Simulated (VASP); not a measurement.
Runs of VASP 6.6.1 on Rh. The structure is that of space group Fm-3m (No. 225), or close to it. The cells are those of the table. 

| cell | gap on the mesh (eV) | pressure (GPa) |
| --- | --- | --- |
| a = 2.670, b = 2.670, c = 2.609 Å, angles 60.8, 60.8, 58.5°, 1 atom | none | 15.6 |
| a = 2.690, b = 2.690, c = 2.609 Å, angles 61.0, 61.0, 58.0°, 1 atom | none | (a) |
| a = 2.709, b = 2.709, c = 2.730 Å, angles 59.8, 59.8, 60.5°, 1 atom | none | -7.3 |
| a = 2.669, b = 2.669, c = 2.689 Å, angles 59.8, 59.8, 60.5°, 1 atom | none | 5.1 |

Alike in all rows: task single point; level r2SCAN; potentials or basis VASP PAW PBE potentials, release 64 (Rh_pv); no spin polarisation; k mesh 22 × 22 × 22; cutoff (eV) 520; smearing gaussian 0.15 eV.

Problem. Fill in the values left out.

Solution. (a) 10.8.

Caveats: the PAW data sets were made with another functional, which shifts forces and pressure a little; an empty level that is flat over the whole mesh can mark a ghost state of the potentials, or a narrow d or f band (at least some runs); the stress differs along the axes, from 7 to 20 GPa (at least some runs); the stress differs along the axes, from -0 to 16 GPa (at least some runs); the cell stands under tension (at least some runs); the cell stands under pressure (at least some runs).

A k mesh can miss the band edges, and the runs leave out spin-orbit coupling on Rh.

A gap of «none» marks levels without a gap at the run's occupations.

Run times: 4 timed runs behind this (r2SCAN single point) took 3.1 to 3.7 min of wall time each, on one MPI rank of Intel Xeon 6975P-C (Granite Rapids). Launch command: `mpirun -np 1 vasp_std > vasp.out`. The machines were shared, so the times are rough.
